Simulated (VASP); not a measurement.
## InSb: single point with PBE+D3(BJ)

System: InSb, a slab with vacuum.

```
CELL_PARAMETERS angstrom
4.64532 0.00000 0.00000
-2.32266 4.02297 0.00000
0.00000 0.00000 28.00000
ATOMIC_POSITIONS crystal
In 0.33333 0.66667 0.51383
Sb 0.66667 0.33333 0.48617
```

```yaml
Program: VASP 6.6.1
Task: single point
Functional: PBE
Dispersion: D3(BJ)
Potentials_or_basis: VASP PAW PBE potentials, release 64 (In_d, Sb)
Cutoff: 400 eV
k_mesh: 9 × 9 × 1
Occupations: gaussian, width 0.02 eV
Spin: no spin polarisation
Dipole_correction: yes
Further_INCAR_settings: ALGO = Normal; EDIFF = 1e-06; NBANDS = 16; NELMDL = -8
```

```json
{"Largest force": "0.007 eV/Å", "Band gap on the k mesh": "0.75 eV", "Dispersion energy per atom": "-0.141 eV"}
```

Forces in eV/Å, atoms in the order of the input:
```
In   0.000  0.000  0.007
Sb   0.000  0.000 -0.007
```

Levels at points of the mesh, in eV from the valence-band top:
| k point | band 5 | band 6 | band 7 | band 8 | band 9 | band 10 | band 11 | band 12 | band 13 | band 14 |
| --- | --- | --- | --- | --- | --- | --- | --- | --- | --- | --- |
| (0.00, 0.00, 0.00) | -14.09 | -9.31 | -2.31 | 0.00 | 0.00 | 0.75 | 2.83 | 4.12 | 4.12 | 4.45 |

It took 2.3 min on 1 thread of Intel Xeon 8481C, on a shared host, peak memory 0.42 GiB.

Caveat: semilocal functionals underestimate gaps, and a narrow one can read as zero; spin-orbit coupling is left out, which moves the levels of the heavy elements.
